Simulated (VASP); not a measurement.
# KCdF3 (Pm-3m) in VASP: further runs

Runs on KCdF3. Level: LDA. Tasks: relaxation of cell and atoms.

Everything below comes from runs of VASP 6.6.1. Logs are shortened: lines on timing, memory, paths and dates and some standing lists are left out, and cuts for length are marked.

### 1 The cell of the first run

Symmetry: Pm-3m, No. 221, cubic system. The conventional cell has a = 4.382 Å, b = 4.382 Å, c = 4.382 Å, α = 90.00°, β = 90.00°, γ = 90.00°. Within 4.1 Å of K (site symmetry m-3m) lie 12 F at 3.10 Å and 8 Cd at 3.80 Å. Cd (site symmetry m-3m) has 6 F at 2.19 Å within 2.9 Å. Within 2.9 Å of F (site symmetry 4/mmm) lie 2 Cd at 2.19 Å.

### 2 Relaxation of cell and atoms, LDA, target pressure 10 GPa, at which the enthalpy is minimised

Contents of INCAR:

```
SYSTEM = KCdF3
ALGO = Normal
EDIFF = 1E-7
EDIFFG = -0.01
ENCUT = 600
GGA = CA
GGA_COMPAT = .False.
IBRION = 2
ISIF = 3
ISMEAR = 0
LASPH = .True.
LCHARG = .False.
LREAL = .False.
LWAVE = .False.
NELM = 120
NELMIN = 4
NSW = 80
PREC = Accurate
PSTRESS = 100.0
SIGMA = 0.01
```

Contents of KPOINTS:

```
k-points
0
Gamma
  4 4 4
  0 0 0
```

Contents of POSCAR:

```
KCdF3
1.0
    4.3820890000      0.0000000000      0.0000000000
    0.0000000000      4.3820890000      0.0000000000
    0.0000000000      0.0000000000      4.3820890000
K Cd F
1 1 3
Direct
    0.0000000000      0.0000000000      0.0000000000
    0.5000000000      0.5000000000      0.5000000000
    0.0000000000      0.5000000000      0.5000000000
    0.5000000000      0.0000000000      0.5000000000
    0.5000000000      0.5000000000      0.0000000000
```

Potentials or basis: VASP PAW LDA potentials, release 64 (K_sv, Cd, F).

The run is started by

```sh
cat potpaw_LDA.64/K_sv/POTCAR potpaw_LDA.64/Cd/POTCAR potpaw_LDA.64/F/POTCAR > POTCAR
mpirun -np 1 vasp_std > vasp.out
```

OUTCAR:

```text
SYSTEM = KCdF3
   EDIFF = 1E-7
   EDIFFG = -0.01
   ENCUT = 600
   GGA = CA
   IBRION = 2
   ISIF = 3
   ISMEAR = 0
   LASPH = .True.
   LREAL = .False.
   NELM = 120
   NELMIN = 4
   NSW = 80
   PREC = Accurate
   PSTRESS = 100.0

 ion  position               nearest neighbor table
   1  0.000  0.000  0.000-   2 3.80   2 3.80   2 3.80   2 3.80   2 3.80   2 3.80   2 3.80   2 3.80

   2  0.500  0.500  0.500-   3 2.19   4 2.19   5 2.19   5 2.19   4 2.19   3 2.19   1 3.80   1 3.80
                             1 3.80   1 3.80   1 3.80   1 3.80   1 3.80   1 3.80
   3  0.000  0.500  0.500-   2 2.19   2 2.19
   4  0.500  0.000  0.500-   2 2.19   2 2.19
   5  0.500  0.500  0.000-   2 2.19   2 2.19

  LATTYP: Found a simple cubic cell.
 ALAT       =     4.3820890000

  Lattice vectors:

 A1 = (   4.3820890000,   0.0000000000,   0.0000000000)
 A2 = (   0.0000000000,   4.3820890000,   0.0000000000)
 A3 = (   0.0000000000,   0.0000000000,   4.3820890000)

Analysis of symmetry for initial positions (statically):
=====================================================================
 Subroutine PRICEL returns:
 Original cell was already a primitive cell.

 Routine SETGRP: Setting up the symmetry group for a
 simple cubic supercell.

 Subroutine GETGRP returns: Found 48 space group operations
 (whereof 48 operations were pure point group operations)
 out of a pool of 48 trial point group operations.

The static configuration has the point symmetry O_h .

Analysis of symmetry for dynamics (positions and initial velocities):
=====================================================================
 Subroutine PRICEL returns:
 Original cell was already a primitive cell.

 Routine SETGRP: Setting up the symmetry group for a
 simple cubic supercell.

 Subroutine GETGRP returns: Found 48 space group operations
 (whereof 48 operations were pure point group operations)
 out of a pool of 48 trial point group operations.

The dynamic configuration has the point symmetry O_h .

 Subroutine INISYM returns: Found 48 space group operations
 (whereof 48 operations are pure point group operations),
 and found     1 'primitive' translations

----------------------------------------------------------------------------------------

                                     Primitive cell

  volume of cell :      84.1480

  direct lattice vectors                    reciprocal lattice vectors
     4.382089000  0.000000000  0.000000000     0.228201664  0.000000000  0.000000000
     0.000000000  4.382089000  0.000000000     0.000000000  0.228201664  0.000000000
     0.000000000  0.000000000  4.382089000     0.000000000  0.000000000  0.228201664

  length of vectors
     4.382089000  4.382089000  4.382089000     0.228201664  0.228201664  0.228201664

  position of ions in fractional coordinates (direct lattice)
     0.000000000  0.000000000  0.000000000
     0.500000000  0.500000000  0.500000000
     0.000000000  0.500000000  0.500000000
     0.500000000  0.000000000  0.500000000
     0.500000000  0.500000000  0.000000000

  ion indices of the primitive-cell ions
   primitive index   ion index
                 1           1
                 2           2
                 3           3
                 4           4
                 5           5

----------------------------------------------------------------------------------------

 KPOINTS: k-points

Automatic generation of k-mesh.
 Grid dimensions read from file:
 generate k-points for:    4    4    4

 Generating k-lattice:

  Cartesian coordinates                     Fractional coordinates (reciprocal lattice)
     0.057050416  0.000000000  0.000000000     0.250000000  0.000000000  0.000000000
     0.000000000  0.057050416  0.000000000     0.000000000  0.250000000  0.000000000
     0.000000000  0.000000000  0.057050416     0.000000000  0.000000000  0.250000000

  Length of vectors
     0.057050416  0.057050416  0.057050416

  Shift w.r.t. Gamma in fractional coordinates (k-lattice)
     0.000000000  0.000000000  0.000000000

 Subroutine IBZKPT returns following result:
 ===========================================

 Found     10 irreducible k-points:

 Following reciprocal coordinates:
            Coordinates               Weight
  0.000000  0.000000  0.000000      1.000000
  0.250000  0.000000  0.000000      6.000000
  0.500000  0.000000  0.000000      3.000000
  0.250000  0.250000  0.000000     12.000000
  0.500000  0.250000  0.000000     12.000000
  0.500000  0.500000  0.000000      3.000000
  0.250000  0.250000  0.250000      8.000000
  0.500000  0.250000  0.250000     12.000000
  0.500000  0.500000  0.250000      6.000000
  0.500000  0.500000  0.500000      1.000000
   k-points           NKPTS =     10   k-points in BZ     NKDIM =     10   number of bands    NBANDS=     25
   number of dos      NEDOS =    301   number of ions     NIONS =      5
   total plane-waves  NPLWV =  46656
   dimension x,y,z NGX =    36 NGY =   36 NGZ =   36
   dimension x,y,z NGXF=    72 NGYF=   72 NGZF=   72
   ions per type =               1   1   3
   NGX,Y,Z   is equivalent  to a cutoff of  13.66, 13.66, 13.66 a.u.
   NGXF,Y,Z  is equivalent  to a cutoff of  27.32, 27.32, 27.32 a.u.
 SYSTEM =  KCdF3
   PREC   = accura    normal or accurate (medium, high low for compatibility)
   ISTART =      0    job   : 0-new  1-cont  2-samecut
   ICHARG =      2    charge: 1-file 2-atom 10-const
   ISPIN  =      1    spin polarized calculation?
   LNONCOLLINEAR =      F non collinear calculations
   LSORBIT =      F    spin-orbit coupling
   LASPH  =      T    aspherical Exc in radial PAW
   ENCUT  =  600.0 eV  44.10 Ry    6.64 a.u.   8.75  8.75  8.75*2*pi/ulx,y,z
   NELM   =    120;   NELMIN=  4; NELMDL= -5     # of ELM steps
   EDIFF  = 0.1E-06   stopping-criterion for ELM
   LREAL  =      F    real-space projection
   EDIFFG = -.1E-01   stopping-criterion for IOM
   NSW    =     80    number of steps for IOM
   IBRION =      2    ionic relax: 0-MD 1-quasi-New 2-CG
   NFREE  =      1    steps in history (QN), initial steepest desc. (CG)
   ISIF   =      3    stress and relaxation
   ISYM   =      2    0-nonsym 1-usesym 2-fastsym
   POTIM  = 0.5000    time-step for ionic-motion
   TEBEG  =    0.0;   TEEND  =   0.0 temperature during run
   PSTRESS=  100.0 pullay stress
   NELECT =      42.0000    total number of electrons
   NUPDOWN=      -1.0000    fix difference up-down
   EMIN   =  10.00;   EMAX   =-10.00  energy-range for DOS
   EFERMI =   0.00;   METHOD = LEGACY
   ISMEAR =     0;   SIGMA  =   0.01  broadening in eV -4-tet -1-fermi 0-gaus
   EFERMI_NEDOS =   21; number of points for ismear=-14 and -15
   IALGO  =     38    algorithm
   IMIX   =      4    mixing-type and parameters
     AMIX     =   0.40;   BMIX     =  1.00
     AMIX_MAG =   1.60;   BMIX_MAG =  1.00
  volume/ion in A,a.u.               =      16.83       113.57
  Fermi-wavevector in a.u.,A,eV,Ry     =   1.298604  2.454006 22.944489  1.686372
  Thomas-Fermi vector in A             =   2.429922
   LORBIT       =      0    0 simple, 1 ext, 2 COOP (PROOUT), +10 PAW based schemes
   GGA     = CA    functional components
   LHFCALC =     F    Hartree Fock is set to
   AEXX    =    0.0000 exact exchange contribution
   IVDW    =     0    specifies the selected vdW correction
   LEPSILON=     F    determine dielectric tensor
   LRPA    =     F    only Hartree local field effects (RPA)
 conjugate gradient relaxation of ions
 non-spin polarized calculation
 Gauss-broadening in eV      SIGMA  =   0.01
  energy-cutoff  :      600.00
  volume of cell :       84.15
 maximum number of plane-waves:      2832
 NGX is ok and might be reduce to    36

--------------------------------------- Ionic step        1  -------------------------------------------

 number of electron      41.9999948 magnetization

 Free energy of the ion-electron system (eV)
  ---------------------------------------------------
  ext. energy  EPLUGINS =         0.00000000
  ---------------------------------------------------
  free energy    TOTEN  =       -21.66106490 eV

  energy without entropy =      -21.66106490  energy(sigma->0) =      -21.66106490

 E-fermi :  -1.7717     XC(G=0):  -9.7059

 val. band max:       -1.8264656881   @ k =   0.5000   0.5000   0.5000
 cond. band min:       0.9740465179   @ k =   0.0000   0.0000   0.0000
 fundamental gap:      2.8005122060
 Fermi energy:        -1.7716593050

 k-point     1 :       0.0000    0.0000    0.0000
  band No.  band energies     occupation
      1     -29.0232      2.00000
      2     -22.4376      2.00000
      3     -22.1128      2.00000
      4     -22.1128      2.00000
      5     -12.7238      2.00000
      6     -12.7238      2.00000
[... 17 lines left out ...]
     24       6.1646      0.00000
     25       6.4935      0.00000
[... 600 lines left out ...]
 POSITION                                       TOTAL-FORCE (eV/Angst)
 -----------------------------------------------------------------------------------
      0.00000      0.00000      0.00000         0.000000      0.000000      0.000000
      2.04689      2.04689      2.04689        -0.000000     -0.000000      0.000000
     -0.00000      2.04689      2.04689        -0.000000     -0.000000      0.000000
      2.04689      0.00000      2.04689         0.000000     -0.000000      0.000000
      2.04689      2.04689     -0.00000         0.000000      0.000000      0.000000
 -----------------------------------------------------------------------------------
    total drift:                                0.000000      0.000000      0.000000

  FREE ENERGIE OF THE ION-ELECTRON SYSTEM (eV)
  ---------------------------------------------------
  free  energy   TOTEN  =       -21.1373126676 eV

  energy  without entropy=      -21.1373126676  energy(sigma->0) =      -21.13731267

  enthalpy is  TOTEN    =       -16.8551348004 eV   P V=        4.2821778673

--------------------------------------- Ionic step        3  -------------------------------------------

 number of electron      42.0000029 magnetization

 Free energy of the ion-electron system (eV)
  ---------------------------------------------------
  ext. energy  EPLUGINS =         0.00000000
  ---------------------------------------------------
  free energy    TOTEN  =       -21.47565831 eV

  energy without entropy =      -21.47565831  energy(sigma->0) =      -21.47565831

 E-fermi :  -0.1601     XC(G=0): -10.4548

 val. band max:       -0.2310463124   @ k =   0.5000   0.5000   0.5000
 cond. band min:       2.5621215067   @ k =   0.0000   0.0000   0.0000
 fundamental gap:      2.7931678190
 Fermi energy:        -0.1600992479

 k-point     1 :       0.0000    0.0000    0.0000
  band No.  band energies     occupation
      1     -28.0784      2.00000
      2     -22.1859      2.00000
      3     -21.7433      2.00000
      4     -21.7433      2.00000
      5     -11.8004      2.00000
      6     -11.8004      2.00000
[... 17 lines left out ...]
     24       6.9689      0.00000
     25       8.4298      0.00000
[... 263 lines left out ...]
 VOLUME and BASIS-vectors are now :
 -----------------------------------------------------------------------------
  energy-cutoff  :      600.00
  volume of cell :       72.57
      direct lattice vectors                 reciprocal lattice vectors
     4.171105447  0.000000000 -0.000000000     0.239744598  0.000000000  0.000000000
    -0.000000000  4.171105447 -0.000000000    -0.000000000  0.239744598  0.000000000
    -0.000000000 -0.000000000  4.171105447     0.000000000  0.000000000  0.239744598

 POSITION                                       TOTAL-FORCE (eV/Angst)
 -----------------------------------------------------------------------------------
      0.00000      0.00000      0.00000         0.000000      0.000000      0.000000
      2.08555      2.08555      2.08555        -0.000000     -0.000000      0.000000
     -0.00000      2.08555      2.08555        -0.000000     -0.000000      0.000000
      2.08555      0.00000      2.08555         0.000000     -0.000000      0.000000
      2.08555      2.08555     -0.00000         0.000000      0.000000      0.000000
 -----------------------------------------------------------------------------------
    total drift:                                0.000000      0.000000      0.000000

  FREE ENERGIE OF THE ION-ELECTRON SYSTEM (eV)
  ---------------------------------------------------
  free  energy   TOTEN  =       -21.4756583135 eV

  energy  without entropy=      -21.4756583135  energy(sigma->0) =      -21.47565831

  enthalpy is  TOTEN    =       -16.9462348574 eV   P V=        4.5294234561

 reached required accuracy - stopping structural energy minimisation
```

Wall time 54 s (1 thread of Intel Xeon 8481C, shared host); peak memory 0.19 GiB.

Results:

```yaml
Free_energy: -21.4757 eV
Relaxed_volume: 14.51 Å³/atom
Relaxed_cell: a = 4.171 Å, b = 4.171 Å, c = 4.171 Å, α = 90.00°, β = 90.00°, γ = 90.00°
Space_group_after_relaxing_to_0.1_Å: Pm-3m (No. 221)
Energy_change_on_relaxing_the_run_minimises_the_enthalpy: +37.1 meV/atom
Ionic_steps: 3
Pressure_after_relaxing: 10.0 GPa
Band_gap_on_the_k_mesh: 2.79 eV (least direct gap 5.62 eV)
```

The path:
```tsv
step	energy change (eV)	largest force (eV/Å)	pressure (GPa)	volume (Å³)
1	0.0000	0.0000	-2.98	84.15
2	0.5238	0.0000	17.77	68.61
3	0.1854	0.0000	9.99	72.57
```

Final structure:
```
K Cd F
1.0
     4.17111    0.00000    0.00000
     0.00000    4.17111    0.00000
     0.00000    0.00000    4.17111
K Cd F
1 1 3
Direct
  0.00000 0.00000 0.00000
  0.50000 0.50000 0.50000
  0.00000 0.50000 0.50000
  0.50000 0.00000 0.50000
  0.50000 0.50000 0.00000
```

Caveat: the cell is relaxed towards a set pressure, so the run minimises the enthalpy, not the energy.

### 3 Relaxation of cell and atoms, LDA, target pressure 20 GPa, at which the enthalpy is minimised

Contents of INCAR:

```
  ALGO = Normal
  EDIFF = 1E-7
  EDIFFG = -0.01
  ENCUT = 600
  GGA = CA
  GGA_COMPAT = F
  IBRION = 2
  ISIF = 3
  ISMEAR = 0
  LASPH = T
  LCHARG = F
  LREAL = F
  LWAVE = F
  NELM = 120
  NELMIN = 4
  NSW = 80
  PREC = Accurate
  PSTRESS = 200.0
  SIGMA = 0.01
```

Contents of KPOINTS:

```
k-points
0
Gamma
  4 4 4
```

POSCAR is that of step 2.

Potentials or basis: VASP PAW LDA potentials, release 64 (K_sv, Cd, F).

The run is started by

```sh
cat potpaw_LDA.64/K_sv/POTCAR potpaw_LDA.64/Cd/POTCAR potpaw_LDA.64/F/POTCAR > POTCAR
mpirun -np 1 vasp_std > vasp.out
```

It took 63 s on 1 thread of Intel Xeon (Emerald Rapids), shared host; peak memory 0.2 GiB.

Results (log left out):

```
Free energy                                                : -21.0271 eV
Relaxed volume                                             : 13.53 Å³/atom
Relaxed cell                                               : a = 4.075 Å, b = 4.075 Å, c = 4.075 Å, α = 90.00°, β = 90.00°, γ = 90.00°
Space group after relaxing (to 0.1 Å)                      : Pm-3m (No. 221)
Energy change on relaxing (the run minimises the enthalpy) : +126.8 meV/atom
Ionic steps                                                : 4
Pressure after relaxing                                    : 20.0 GPa
Band gap on the k mesh                                     : 2.75 eV (least direct gap 6.16 eV)
```

Step by step:
| step | energy change (eV) | largest force (eV/Å) | pressure (GPa) | volume (Å³) |
| --- | --- | --- | --- | --- |
| 1 | 0.0000 | 0.0000 | -2.98 | 84.15 |
| 2 | 2.7598 | 0.0000 | 55.20 | 58.04 |
| 3 | 0.5972 | 0.0000 | 19.24 | 67.97 |
| 4 | 0.6340 | 0.0000 | 19.96 | 67.67 |

Final structure:
```cif
data_structure
_symmetry_space_group_name_H-M 'P 1'
_symmetry_Int_Tables_number 1
_cell_length_a 4.0751
_cell_length_b 4.0751
_cell_length_c 4.0751
_cell_angle_alpha 90.000
_cell_angle_beta 90.000
_cell_angle_gamma 90.000
_cell_volume 67.67
loop_
_atom_site_label
_atom_site_type_symbol
_atom_site_fract_x
_atom_site_fract_y
_atom_site_fract_z
_atom_site_occupancy
K1 K 0.00000 0.00000 0.00000 1
Cd1 Cd 0.50000 0.50000 0.50000 1
F1 F 0.00000 0.50000 0.50000 1
F2 F 0.50000 0.00000 0.50000 1
F3 F 0.50000 0.50000 0.00000 1
```

Levels at points of the mesh, in eV from the valence-band top:
| k point | band 17 | band 18 | band 19 | band 20 | band 21 | band 22 | band 23 | band 24 | band 25 |
| --- | --- | --- | --- | --- | --- | --- | --- | --- | --- |
| (0.00, 0.00, 0.00) | -3.59 | -3.59 | -3.40 | -3.40 | -3.40 | 2.75 | 6.72 | 6.72 | 8.82 |
| (0.50, 0.00, 0.00) | -3.57 | -3.57 | -2.91 | -2.91 | -2.07 | 5.98 | 6.33 | 7.71 | 9.25 |
| (0.50, 0.50, 0.00) | -3.14 | -3.00 | -2.99 | -2.99 | 0.00 | 6.99 | 8.17 | 8.55 | 8.55 |
| (0.50, 0.50, 0.50) | -2.94 | -2.94 | -2.94 | 0.00 | 0.00 | 6.76 | 6.76 | 6.76 | 9.88 |

Caveat: the cell is relaxed towards a set pressure, so the run minimises the enthalpy, not the energy; the volume moved by over 15 % at a fixed basis, so the end points are rough. A k mesh can miss the band edges.
